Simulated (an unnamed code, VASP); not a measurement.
**P in VASP and in the unnamed code**

Contents of POSCAR:

```
P
1.0
    4.6043574457      0.0000000000      0.0000000000
    0.0000000000      3.2754047198      0.0000000000
    0.0000000000      0.0000000000     27.8195791164
P
4
Direct
    0.0902642594      0.0000000000      0.3790215125
    0.4097357406      0.5000000000      0.3790215125
    0.5902642594      0.5000000000      0.3039507180
    0.9097357406      0.0000000000      0.3039507180
```

File INCAR.step1:

```
PREC     = Accurate       # precision mode
ENCUT    = 520            # plane-wave cutoff, eV
ISMEAR   = 0              # smearing method
SIGMA    = 0.01           # smearing width, eV
LREAL    = F              # projectors in reciprocal space
LASPH    = T              # aspherical terms in the spheres
NELM     = 100            # most SCF steps
LDIPOL   = T            
IDIPOL   = 3            
DIPOL    = 0.5 0.5 0.341
NBANDS   = 18             # bands
GGA      = PE             # functional
ALGO     = Normal         # electronic algorithm
EDIFF    = 1E-4           # SCF threshold, eV
LWAVE    = T              # write WAVECAR
LCHARG   = F              # write CHGCAR
```

The input INCAR.step2:

```
PREC     = Accurate       # precision mode
ENCUT    = 520            # plane-wave cutoff, eV
EDIFF    = 1E-6           # SCF threshold, eV
ISMEAR   = 0              # smearing method
SIGMA    = 0.01           # smearing width, eV
LREAL    = F              # projectors in reciprocal space
LASPH    = T              # aspherical terms in the spheres
NELM     = 100            # most SCF steps
ALGO     = Normal         # electronic algorithm
ISIF     = 2              # what is computed and relaxed
LWAVE    = F              # write WAVECAR
LCHARG   = T              # write CHGCAR
LDIPOL   = T            
IDIPOL   = 3            
DIPOL    = 0.5 0.5 0.341
METAGGA  = R2SCAN         # meta-GGA
LMIXTAU  = T            
LELF     = T              # ELF
LVHAR    = T            
LVACPOTAV= T            
NBANDS   = 18             # bands
ISTART   = 1
```

KPOINTS

```
regular mesh
0
Gamma
  6 8 1
```

Input for the unnamed code:

```yaml
crystal:
  lattice:
    - [4.6043574457, 0.0, 0.0]
    - [0.0, 3.2754047198, 0.0]
    - [0.0, 0.0, 27.8195791164]
  atoms:
    - { symbol: P, position: [0.0902642594, 0.0, 0.3790215125] }
    - { symbol: P, position: [0.4097357406, 0.5, 0.3790215125] }
    - { symbol: P, position: [0.5902642594, 0.5, 0.303950718] }
    - { symbol: P, position: [0.9097357406, 0.0, 0.303950718] }
  periodic: [true, true, false]
kpoints:
  mp_grid: { grid: [6, 8, 1] }
  band_path:
    path:
      - [0.0, 0.0, 0.0]
      - [0.5, 0.0, 0.0]
      - [0.5, 0.5, 0.0]
      - [0.0, 0.5, 0.0]
      - [0.0, -0.054688, 0.0]
    npoints: 1
hamiltonian:
  xc: r2scan
scf:
  occupations: { method: fixed }
  n_extra_bands: 5
output:
  forces: true
  stress: true
  eigenvalues: true
```

Change from the starting cell: hydrostatic strain -0.5%.

Alike in both runs: task single point; functional r2SCAN; k mesh 6 × 8 × 1; no spin polarisation.

```csv
,VASP,unnamed code
version,VASP 6.6.1,unnamed code
potentials or method,"VASP PAW PBE potentials, release 64 (P)","plane waves, PAW"
plane-wave cutoff (eV),520,500
occupations,"gaussian, width 0.01 eV",fixed
valence electrons in the cell,20,20
```

|  | VASP | unnamed code | unnamed code less VASP |
| --- | --- | --- | --- |
| gap on the k mesh at the Fermi level (eV) | 1.06 | 1.04 | -0.028 |
| rms of the force components (eV/Å) | 0.058 | 0.000 | -0.0580 |

VASP's potentials were made for PBE, not for r2SCAN. Atom by atom the forces differ by 0.059 eV/Å (rms over components).

Time and hardware:

|  | VASP | unnamed code |
| --- | --- | --- |
| wall time | not given | 9.5 s |
| run on | 1 core | 4 threads |
| processor | AMD EPYC 9R45 (Zen 5) | Arm Neoverse V1 |
| launch command | `mpirun -np 1 vasp_std > vasp.out` | `dft run input.yaml --threads 4 --pin off --max-ram 5529MiB --backend cpu --events-out ev --progress --plain --runs-dir out` |

Each run was timed once on a host shared with other jobs, which can slow it. A time includes anything else that the run computed. The unnamed code was a development build.
